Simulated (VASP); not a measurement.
Here is a VASP 6.6.1 calculation.

Contents of INCAR:

```
SYSTEM = Sr2ZrGeO6
PREC = Accurate
ENCUT = 600
EDIFF = 1E-6
ISMEAR = 0
SIGMA = 0.01
LREAL = .False.
LASPH = .True.
NELM = 120
ALGO = Normal
ISIF = 2
LWAVE = .False.
LCHARG = .False.
GGA = PE
NBANDS = 52
GGA_COMPAT = .False.
```

The input KPOINTS:

```
Automatic mesh
0
Gamma
  4 4 4
  0 0 0
```

The input POSCAR:

```
Sr2ZrGeO6
1.0
    0.0000000000      4.0128415400      4.0128415400
    4.0128415400      0.0000000000      4.0128415400
    4.0128415400      4.0128415400      0.0000000000
Sr Zr Ge O
2 1 1 6
Direct
    0.2500000000      0.2500000000      0.2500000000
    0.7500000000      0.7500000000      0.7500000000
    0.5000000000      0.5000000000      0.5000000000
    0.0000000000      0.0000000000      0.0000000000
    0.7608366600      0.2391633400      0.2391633400
    0.2391633400      0.7608366600      0.7608366600
    0.2391633400      0.7608366600      0.2391633400
    0.7608366600      0.2391633400      0.7608366600
    0.2391633400      0.2391633400      0.7608366600
    0.7608366600      0.7608366600      0.2391633400
```

Potentials or basis: VASP PAW PBE potentials, release 64 (Sr_sv, Zr_sv, Ge_d, O).

Run with:

```bash
$ cat potpaw_PBE.64/Sr_sv/POTCAR potpaw_PBE.64/Zr_sv/POTCAR potpaw_PBE.64/Ge_d/POTCAR potpaw_PBE.64/O/POTCAR > POTCAR
$ mpirun -np 1 vasp_std > vasp.out
```

Estimate the pressure.

-1.6 GPa.

Predict the band gap on the k mesh.

4.07 eV (least direct gap 4.15 eV).

Forces in eV/Å, atoms in the order of the input:
```
Sr   0.000  0.000  0.000
Sr   0.000  0.000  0.000
Zr   0.000  0.000  0.000
Ge   0.000  0.000  0.000
O    0.227  0.000  0.000
O   -0.227  0.000  0.000
O    0.000  0.227  0.000
O    0.000 -0.227  0.000
O    0.000  0.000  0.227
O    0.000  0.000 -0.227
```

A k mesh can miss the band edges.

The PBE single point behind this (10 atoms in its input) took 2.3 min (wall time) on one MPI rank of Intel Xeon (Emerald Rapids). The host was shared with other jobs.
